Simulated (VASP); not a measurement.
ZnCdTeSe (an interface model): single point with PBEsol

Crystal: ZnCdTeSe (an interface model).

```
Cd Se Te Zn
1.0
     3.03296    3.03296    0.00000
    -3.03296    3.03296    0.00000
     0.00000    0.00000    6.08120
Cd Se Te Zn
1 1 1 1
Direct
  0.00000 0.00000 0.01860
  0.50000 0.00000 0.27165
  0.00000 0.50000 0.72853
  0.50000 0.50000 0.48325
```

```json
{"Program": "VASP 6.6.1", "Task": "single point", "Functional": "PBEsol", "Potentials or basis": "VASP PAW PBE potentials, release 64 (Cd, Se, Te, Zn)", "Cutoff": "400 eV", "k mesh": "6 × 6 × 4", "Occupations": "fermi-dirac, width 0.05 eV", "Spin": "no spin polarisation", "Dipole correction": "no", "Further INCAR settings": "ALGO = Normal; EDIFF = 1e-06; NBANDS = 26"}
```

| Property | Result |
| --- | --- |
| Pressure | -0.1 GPa |
| Largest force | 0.019 eV/Å |
| Band gap on the k mesh | 0.55 eV, direct |

Forces on the atoms (eV/Å):
```
Cd   0.000  0.000 -0.012
Se   0.000  0.000  0.019
Te   0.000  0.000 -0.009
Zn   0.000  0.000  0.003
```

Stress tensor (GPa, compression positive):
```
-0.15  0.34  0.00
 0.34 -0.15  0.00
 0.00  0.00 -0.06
```

Levels at points of the mesh, in eV from the valence-band top:
```tsv
k point	band 15	band 16	band 17	band 18	band 19	band 20	band 21	band 22
(0.00, 0.00, 0.00)	-2.26	-0.29	-0.11	0.00	0.55	2.63	2.78	4.97
(0.50, 0.00, 0.00)	-2.68	-2.39	-1.70	-0.39	2.59	3.93	4.87	5.08
(0.00, 0.50, 0.00)	-2.73	-2.32	-1.26	-0.81	3.34	3.35	4.98	5.02
(0.50, 0.50, 0.00)	-2.42	-2.28	-2.07	-1.95	2.38	2.53	2.53	3.03
(0.00, 0.00, 0.50)	-1.99	-1.65	-1.03	-0.73	2.67	3.05	3.43	3.82
(0.50, 0.00, 0.50)	-1.69	-1.05	-0.96	-0.30	1.32	2.38	5.15	5.43
(0.00, 0.50, 0.50)	-1.22	-1.05	-0.90	-0.78	1.52	2.17	5.26	5.39
(0.50, 0.50, 0.50)	-2.84	-2.73	-2.63	-2.52	4.43	4.54	4.64	5.05
```

Wall time 2 min on 1 thread of Intel Xeon 8259CL (shared host), peak memory 0.26 GiB.

Caveat: the PAW data sets were made with another functional, which shifts forces and pressure a little; spin-orbit coupling is left out, which moves the levels of the heavy elements.
